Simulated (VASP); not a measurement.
# GaN (Cmm2) in VASP: notebook, part 2 of 2

VASP 6.6.1. The steps go on from the part before.

### Step 3. Single point, r2SCAN (atom 1 (Ga) moved +0.420 Å along Cartesian [0 0 1])

POSCAR reads:

```
GaN
1.0
    4.5070012150      0.0000000000      0.0000000000
    0.0000000000     -4.5070012150      0.0000000000
    0.0000000000      0.0000000000     -4.5070012150
Ga N
4 4
Direct
    0.0000000000      0.5000000000      0.4068116515
    0.5000000000      0.0000000000      0.5000000000
    0.5000000000      0.5000000000      0.0000000000
    0.0000000000      0.0000000000      0.0000000000
    0.7500000000      0.7500000000      0.7500000000
    0.2500000000      0.2500000000      0.7500000000
    0.2500000000      0.7500000000      0.2500000000
    0.7500000000      0.2500000000      0.2500000000
```

INCAR.step1 reads:

```
PREC = Accurate ; ENCUT = 520
ISMEAR = 0 ; SIGMA = 0.05
LREAL = F ; LASPH = T
NELM = 100 ; NBANDS = 46
GGA = PE ; ALGO = Normal
EDIFF = 1E-4 ; LWAVE = T
LCHARG = F
```

INCAR.step2 reads:

```
PREC = Accurate ; ENCUT = 520
EDIFF = 1E-6 ; ISMEAR = 0
SIGMA = 0.05 ; LREAL = F
LASPH = T ; NELM = 100
ALGO = Normal ; ISIF = 2
LWAVE = F ; LCHARG = F
METAGGA = R2SCAN ; LMIXTAU = T
NBANDS = 46 ; ISTART = 1
```

KPOINTS reads:

```
Automatic mesh
0
Gamma
  6 6 6
```

Potentials or basis: VASP PAW PBE potentials, release 64 (Ga_d, N).

Launch:

```sh
> cat potpaw_PBE.64/Ga_d/POTCAR potpaw_PBE.64/N/POTCAR > POTCAR
> cp INCAR.step1 INCAR
> mpirun -np 1 vasp_std > vasp.out
> cp INCAR.step2 INCAR
> mpirun -np 1 vasp_std > vasp.out
```

Run time: 4.8 min. Hardware: 1 thread of Intel Xeon 6975P-C (Granite Rapids), shared host; peak memory 0.31 GiB.

Results (log left out):

```yaml
Free_energy: -86.0694 eV
Pressure: 4.9 GPa
Largest_force: 6.686 eV/Å
Band_gap_on_the_k_mesh: 1.57 eV, direct
```

Forces in eV/Å, atoms in the order of the input:
```
Ga   0.000  0.000 -6.686
Ga   0.000  0.000 -1.356
Ga   0.000  0.000  1.864
Ga   0.000  0.000  1.864
N    0.309  0.309  0.643
N   -0.309 -0.309  0.643
N    1.917 -1.917  1.515
N   -1.917  1.917  1.515
```

Stress tensor (GPa, compression positive):
```
 7.91 -7.15  0.00
-7.15  7.91  0.00
 0.00  0.00 -1.10
```

Levels at points of the mesh, in eV from the valence-band top:
| k point | band 32 | band 33 | band 34 | band 35 | band 36 | band 37 | band 38 | band 39 | band 40 | band 41 |
| --- | --- | --- | --- | --- | --- | --- | --- | --- | --- | --- |
| (0.00, 0.00, 0.00) | -2.75 | -2.60 | -0.41 | -0.22 | 0.00 | 1.57 | 2.34 | 3.66 | 4.30 | 6.36 |
| (0.50, 0.00, 0.00) | -3.16 | -1.83 | -1.82 | -1.57 | -1.45 | 4.30 | 4.44 | 6.56 | 6.62 | 7.39 |
| (0.00, 0.00, 0.50) | -3.39 | -2.87 | -2.55 | -1.28 | -0.93 | 4.19 | 5.33 | 5.56 | 6.87 | 7.22 |
| (0.50, 0.50, 0.00) | -3.28 | -2.40 | -1.91 | -0.90 | -0.45 | 6.30 | 6.35 | 6.43 | 6.47 | 7.47 |
| (0.00, 0.50, 0.50) | -2.90 | -1.61 | -1.42 | -1.19 | -0.88 | 6.26 | 6.49 | 6.76 | 6.78 | 6.82 |
| (0.50, 0.50, 0.50) | -1.46 | -1.17 | -0.91 | -0.83 | -0.31 | 4.41 | 4.70 | 4.94 | 4.96 | 8.04 |

Caveat: the cell differs from its parent crystal (atom 1 (Ga) moved +0.420 Å along Cartesian [0 0 1]); the PAW data sets were made with another functional, which shifts forces and pressure a little.

### Step 4. Single point, r2SCAN (atom 1 (Ga) moved -0.600 Å along Cartesian [0 0 1])

POSCAR, as its differences from that of step 3:

```diff
@@ -8,3 +8,3 @@
 Direct
-    0.0000000000      0.5000000000      0.4068116515
+    0.0000000000      0.5000000000      0.6331262122
     0.5000000000      0.0000000000      0.5000000000
```

INCAR.step1 reads:

```
SYSTEM = GaN
PREC = Accurate ; ENCUT = 520
ISMEAR = 0 ; SIGMA = 0.05
LREAL = .FALSE. ; LASPH = .TRUE.
NELM = 80 ; NBANDS = 46
GGA = PE ; ALGO = Normal
EDIFF = 1E-4 ; LWAVE = .TRUE.
LCHARG = .FALSE.
```

INCAR.step2 reads:

```
SYSTEM = GaN
PREC = Accurate ; ENCUT = 520
EDIFF = 1E-7 ; ISMEAR = 0
SIGMA = 0.05 ; LREAL = .FALSE.
LASPH = .TRUE. ; NELM = 80
ALGO = Normal ; ISIF = 2
LWAVE = .FALSE. ; LCHARG = .FALSE.
METAGGA = R2SCAN ; LMIXTAU = .TRUE.
NBANDS = 46 ; ISTART = 1
```

KPOINTS reads:

```
regular mesh
0
G
  6 6 6
  0 0 0
```

Launch:

```sh
> cat potpaw_PBE.64/Ga_d/POTCAR potpaw_PBE.64/N/POTCAR > POTCAR
> cp INCAR.step1 INCAR
> mpirun -np 1 vasp_std > vasp.out
> cp INCAR.step2 INCAR
> mpirun -np 1 vasp_std > vasp.out
```

Run time: 11 min. Hardware: 1 thread of Intel Xeon Platinum 8259CL at 2.50GHz (Skylake/Cascade Lake), shared host; peak memory 0.31 GiB.

It converged, with:

```
Free energy            : -84.7265 eV
Pressure               : 9.3 GPa
Largest force          : 8.005 eV/Å
Band gap on the k mesh : 1.24 eV, direct
```

Forces on the atoms (eV/Å):
```
Ga   0.000  0.000  8.005
Ga   0.000  0.000  1.848
Ga   0.000  0.000 -2.591
Ga   0.000  0.000 -2.591
N   -3.166 -3.166 -1.852
N    3.166  3.166 -1.852
N   -0.208  0.208 -0.484
N    0.208 -0.208 -0.484
```

Stress tensor (GPa, compression positive):
```
15.10 10.88  0.00
10.88 15.10  0.00
 0.00  0.00 -2.21
```

Levels at points of the mesh, in eV from the valence-band top:
```
           k point  band 32  band 33  band 34  band 35  band 36  band 37  band 38  band 39  band 40  band 41
(0.00, 0.00, 0.00)    -2.67    -2.58    -0.57    -0.34     0.00     1.24     1.75     3.66     4.34     5.75
(0.50, 0.00, 0.00)    -3.09    -2.00    -1.97    -1.49    -1.29     3.83     4.09     6.45     6.61     6.94
(0.00, 0.00, 0.50)    -3.50    -3.18    -3.00    -1.27    -0.76     3.85     5.02     5.31     6.82     6.85
(0.50, 0.50, 0.00)    -3.27    -3.02    -2.28    -0.91    -0.28     5.84     5.86     6.06     6.16     7.28
(0.00, 0.50, 0.50)    -2.84    -1.79    -1.62    -1.19    -0.81     5.84     5.91     6.42     6.61     6.64
(0.50, 0.50, 0.50)    -1.64    -1.31    -0.85    -0.84    -0.11     3.93     4.43     4.83     4.85     7.33
```

Caveat: the cell differs from its parent crystal (atom 1 (Ga) moved -0.600 Å along Cartesian [0 0 1]); the PAW data sets were made with another functional, which shifts forces and pressure a little.

### Step 5. Single point, r2SCAN (atom 1 (Ga) moved +0.480 Å along Cartesian [0 0 1])

POSCAR, as its differences from that of step 4:

```diff
@@ -8,3 +8,3 @@
 Direct
-    0.0000000000      0.5000000000      0.6331262122
+    0.0000000000      0.5000000000      0.3934990303
     0.5000000000      0.0000000000      0.5000000000
```

INCAR.step1 reads:

```
SYSTEM = GaN
PREC = Accurate
ENCUT = 520
ISMEAR = 0
SIGMA = 0.05
LREAL = .False.
LASPH = .True.
NELM = 100
NBANDS = 46
GGA = PE
ALGO = Normal
EDIFF = 1E-4
LWAVE = .True.
LCHARG = .False.
```

INCAR.step2 reads:

```
SYSTEM = GaN
PREC = Accurate
ENCUT = 520
EDIFF = 1E-6
ISMEAR = 0
SIGMA = 0.05
LREAL = .False.
LASPH = .True.
NELM = 100
ALGO = Normal
ISIF = 2
LWAVE = .False.
LCHARG = .False.
METAGGA = R2SCAN
LMIXTAU = .True.
NBANDS = 46
ISTART = 1
```

KPOINTS reads:

```
regular mesh
0
Gamma
  6 6 6
  0 0 0
```

Potentials or basis: VASP PAW PBE potentials, release 64 (Ga_d, N).

Launch:

```sh
> cat potpaw_PBE.64/Ga_d/POTCAR potpaw_PBE.64/N/POTCAR > POTCAR
> cp INCAR.step1 INCAR
> mpirun -np 1 vasp_std > vasp.out
> cp INCAR.step2 INCAR
> mpirun -np 1 vasp_std > vasp.out
```

OUTCAR:

```text
SYSTEM = GaN
   PREC = Accurate
   ENCUT = 520
   EDIFF = 1E-6
   ISMEAR = 0
   LREAL = .False.
   LASPH = .True.
   NELM = 100
   ISIF = 2
   METAGGA = R2SCAN
   ISTART = 1

 ion  position               nearest neighbor table
   1  0.000  0.500  0.393-   7 1.72   8 1.72   5 2.26   6 2.26   3 2.87   4 2.87   4 2.87   3 2.87

   2  0.500  0.000  0.500-   5 1.95   6 1.95   7 1.95   8 1.95
   3  0.500  0.500  0.000-   5 1.95   6 1.95   7 1.95   8 1.95   1 2.87   1 2.87
   4  0.000  0.000  0.000-   5 1.95   6 1.95   7 1.95   8 1.95   1 2.87   1 2.87
   5  0.750  0.750  0.750-   2 1.95   3 1.95   4 1.95   1 2.26
   6  0.250  0.250  0.750-   2 1.95   3 1.95   4 1.95   1 2.26
   7  0.250  0.750  0.250-   1 1.72   2 1.95   3 1.95   4 1.95
[... 1392 lines left out ...]
  in kB      101.6272501    101.6272501    -14.2177327    -83.7727899      0.0000000      0.0000000
  external PRESSURE =      63.0122558 kB  Pullay stress =       0.0000000 kB

 VOLUME and BASIS-vectors are now :
 -----------------------------------------------------------------------------
  energy-cutoff  :      520.00
  volume of cell :       91.55
      direct lattice vectors                 reciprocal lattice vectors
     4.507001215  0.000000000  0.000000000     0.221877020  0.000000000  0.000000000
     0.000000000 -4.507001215  0.000000000     0.000000000 -0.221877020  0.000000000
     0.000000000  0.000000000 -4.507001215     0.000000000  0.000000000 -0.221877020

 POSITION                                       TOTAL-FORCE (eV/Angst)
 -----------------------------------------------------------------------------------
      0.00000     -2.25350     -1.77350         0.000000      0.000000     -7.265101
      2.25350      0.00000     -2.25350         0.000000      0.000000     -1.529140
      2.25350     -2.25350      0.00000         0.000000      0.000000      2.113813
      0.00000      0.00000      0.00000         0.000000      0.000000      2.113813
      3.38025     -3.38025     -3.38025         0.281663      0.281663      0.614303
      1.12675     -1.12675     -3.38025        -0.281663     -0.281663      0.614303
      1.12675     -3.38025     -1.12675         2.320482     -2.320482      1.669005
      3.38025     -1.12675     -1.12675        -2.320482      2.320482      1.669005
 -----------------------------------------------------------------------------------
    total drift:                                0.000000     -0.000000      0.008947

  FREE ENERGIE OF THE ION-ELECTRON SYSTEM (eV)
  ---------------------------------------------------
  free  energy   TOTEN  =       -85.6497306375 eV

  energy  without entropy=      -85.6497306374  energy(sigma->0) =      -85.64973064
```

Run time: 11 min. Hardware: 1 thread of Intel Xeon Platinum 8259CL at 2.50GHz (Skylake/Cascade Lake), shared host; peak memory 0.32 GiB.

Results:

* Free energy: -85.6497 eV
* Pressure: 6.3 GPa
* Largest force: 7.265 eV/Å
* Band gap on the k mesh: 1.46 eV, direct

Forces on the atoms (eV/Å):
```
Ga   0.000  0.000 -7.265
Ga   0.000  0.000 -1.529
Ga   0.000  0.000  2.114
Ga   0.000  0.000  2.114
N    0.282  0.282  0.614
N   -0.282 -0.282  0.614
N    2.320 -2.320  1.669
N   -2.320  2.320  1.669
```

Caveat: the cell differs from its parent crystal (atom 1 (Ga) moved +0.480 Å along Cartesian [0 0 1]); the PAW data sets were made with another functional, which shifts forces and pressure a little.
